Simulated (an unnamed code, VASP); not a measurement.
# One calculation of TePb, two programs

Contents of INCAR:

```
  ALGO = Normal
  EDIFF = 1E-6
  ENCUT = 500
  GGA = PS
  GGA_COMPAT = False
  ISIF = 2
  ISMEAR = 0
  LASPH = True
  LCHARG = True
  LELF = True
  LREAL = False
  LVHAR = True
  LWAVE = False
  NBANDS = 17
  NELM = 120
  PREC = Accurate
  SIGMA = 0.1
```

The input KPOINTS:

```
k-points
0
Gamma
  10 10 10
```

POSCAR

```
TePb
1.0
    4.0022870000      0.0000000000      0.0000000000
    0.0000000000      4.0022870000      0.0000000000
    0.0000000000      0.0000000000      4.0022870000
Te Pb
1 1
Direct
    0.5000000000      0.5224871430      0.5000000000
    0.0000000000      0.0000000000      0.0000000000
```

Input for the unnamed code:

```yaml
crystal:
  lattice:
    - [4.002287, 0.0, 0.0]
    - [0.0, 4.002287, 0.0]
    - [0.0, 0.0, 4.002287]
  atoms:
    - { symbol: Te, position: [0.5, 0.522487143, 0.5] }
    - { symbol: Pb, position: [0.0, 0.0, 0.0] }
basis:
  ecutwfc: 420
kpoints:
  mp_grid: { grid: [10, 10, 10] }
hamiltonian:
  xc: pbesol
scf:
  occupations: { method: gaussian, width: 0.1 }
output:
  forces: true
  stress: true
  eigenvalues: true
  populations: true
```

Change from the starting cell: one atom moved.

Alike in both runs: task single point; functional PBEsol; k mesh 10 × 10 × 10; occupations gaussian, width 0.1 eV; no spin polarisation.

|  | VASP | unnamed code |
| --- | --- | --- |
| version | VASP 6.6.1 | unnamed code |
| potentials or method | VASP PAW PBE potentials, release 64 (Te, Pb_d) | scalar-relativistic, plane waves, PAW |
| plane-wave cutoff (eV) | 500 | 420 |
| valence electrons in the cell | 20 | 30 |

```csv
,VASP,unnamed code,unnamed code less VASP
gap on the k mesh at the Fermi level (eV),none,none,-
pressure (GPa),-2.8,-2.8,+0.02
rms of the force components (eV/Å),0.025,0.026,+0.0003
```

VASP's potentials were made for PBE, not for PBEsol. Atom by atom the forces differ by 0.000 eV/Å (rms over components). A gap of «none» marks a metal or a gap that the smearing closes. VASP's potentials hold 20 valence electrons a cell and the unnamed code's 30, so a difference there can come from the potentials and not from the codes.

Neither program's run includes spin-orbit coupling.

Time and hardware:

|  | unnamed code | VASP |
| --- | --- | --- |
| wall time | 32 s | not given |
| run on | 1 thread | 1 core |
| processor | not recorded | AMD EPYC 7R13 |
| launch command | `dft run input.yaml --threads 1 --pin off --max-ram 1331MiB --backend cpu --events-out ev --progress --plain --runs-dir out` | `mpirun -np 1 vasp_std > vasp.out` |

Each run was timed once on a shared host, so it is rough. A time includes anything else that the run computed. The unnamed code was a development build.
